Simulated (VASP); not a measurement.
The system is MgBe2SO2.

```
Mg Be S O
1.0
     3.80438    0.00000    0.00000
     0.00000    3.80438    0.00000
     0.00000    0.00000    5.36968
Mg Be S O
1 2 1 2
Direct
  0.00000 0.00000 0.00000
  0.50000 0.50000 0.00000
  0.00000 0.00000 0.50000
  0.50000 0.50000 0.50000
  0.50000 0.00000 0.75815
  0.00000 0.50000 0.24185
```

The cell was generated, and may not be a known phase.

```yaml
Program: VASP 6.6.1
Task: relaxation of cell and atoms
Functional: PBE
Potentials_or_basis: VASP PAW PBE potentials, release 64 (Mg_sv, Be, S, O)
Cutoff: 840 eV
k_mesh: 4 × 4 × 4
Occupations: gaussian, width 0.1 eV
Spin: no spin polarisation
```

At the start: pressure -6.3 GPa; volume 12.95 Å³/atom.

Question: Where does the relaxation end?

Answer: Over 20 steps the energy falls by 1352.0 meV/atom and the volume is 14.36 Å³/atom (+10.9 %); space group P-4m2 (No. 115, to 0.1 Å) before and after.

The path:
```tsv
step	energy change (eV)	largest force (eV/Å)	pressure (GPa)	volume (Å³)
1	0.0000	5.4253	-6.29	77.72
2	-3.1354	5.0250	-5.44	72.12
3	-4.6516	1.9177	50.17	56.78
4	-6.2445	1.2178	10.75	63.49
5	-6.2920	0.5357	15.39	62.36
6	-7.2288	0.5866	4.67	72.46
7	-7.3171	0.7355	2.62	76.29
8	-7.2982	0.7080	-0.12	84.18
9	-7.3168	0.7573	0.54	82.04
10	-7.4939	0.8949	1.16	82.59
11	-7.9933	0.5298	0.93	83.82
12	-6.5976	3.7372	-5.42	84.53
13	-8.0700	0.2072	-1.05	84.05
14	-8.0732	0.3215	-1.21	84.11
15	-7.9700	0.4874	7.50	80.62
16	-8.0925	0.1180	1.01	83.14
17	-8.1090	0.1155	0.20	85.25
18	-8.1107	0.1159	-0.16	86.20
19	-8.1106	0.0931	0.71	86.11
20	-8.1118	0.0138	0.26	86.16
```

Final structure:
```
Mg Be S O
1.0
     3.35736    0.00000    0.00000
     0.00000    3.35736    0.00000
     0.00000    0.00000    7.64358
Mg Be S O
1 2 1 2
Direct
  0.00000 0.00000 0.00000
  0.50000 0.50000 0.00000
  0.00000 0.00000 0.50000
  0.50000 0.50000 0.50000
  0.50000 0.00000 0.90954
  0.00000 0.50000 0.09046
```

Caveat: a cell axis changed by over 15 % at a fixed basis, so the end point is rough.

The PBE cell relaxation behind this (6 atoms in its input) took 17 min of wall time on one MPI rank of AMD EPYC 7R43 (Zen 3). Launch command: `mpirun -np 1 vasp_std > vasp.out`. The host was shared, so the time is rough.
